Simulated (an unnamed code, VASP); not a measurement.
## Be4Se3 in VASP and in the unnamed code

```xyz
7
Lattice="-0.0143 0.0495 4.6701 6.2155 0.1457 -0.0192 -2.9816 5.3418 0.0671" Properties=species:S:1:pos:R:3 pbc="T T T"
Be   -0.0958    0.0306    3.6827
Be   -0.0500    0.1081    1.1245
Be    0.0240    3.6319    2.3776
Be    3.1494    1.8246    2.3114
Se   -0.9738    5.5025    2.3792
Se   -0.9268    1.6618    2.3163
Se    2.3093    3.7308    2.3164
```

Change from the starting cell: cell x1, atoms moved at random (sigma 0.05 Å) and cell strained at random (1.5 %), then relaxed without symmetry.

Alike in both runs: task relaxation of cell and atoms; functional PBE; k mesh 4 × 3 × 3; occupations gaussian, width 0.1 eV; no spin polarisation.

```csv
,VASP,unnamed code
version,VASP 6.6.1,unnamed code
potentials or method,"VASP PAW PBE potentials, release 64 (Be, Se)","scalar-relativistic, plane waves, PAW"
plane-wave cutoff (eV),600,420
valence electrons in the cell,26,56
```

```csv
,VASP,unnamed code,unnamed code less VASP
"gap on the k mesh at the Fermi level, each at its own relaxed structure (eV)",0.79,0.79,+0.002
relaxed volume (Å³/atom),22.44,22.40,-0.037
relaxed length of the cell vector where the two differ most in proportion (Å),6.233,6.227,-0.0060
```

VASP's potentials hold 26 valence electrons a cell and the unnamed code's 56, so a difference there can come from the potentials and not from the codes.

How long it took:

|  | VASP | unnamed code |
| --- | --- | --- |
| wall time | not given | 50 s |
| run on | 1 core | 1 thread |
| processor | Intel Xeon 6975P-C (Granite Rapids) | Intel Xeon Platinum 8259CL (Skylake/Cascade Lake) |
| launch command | `mpirun -np 1 vasp_std > vasp.out` | `dft run input.yaml --threads 1 --pin off --max-ram 2560MiB --backend cpu --events-out ev --progress --plain --runs-dir out` |

Each run was timed once on a host shared with other jobs, which can slow it. The unnamed code's time covers its whole relaxation, of 5 steps. The unnamed code was a development build.
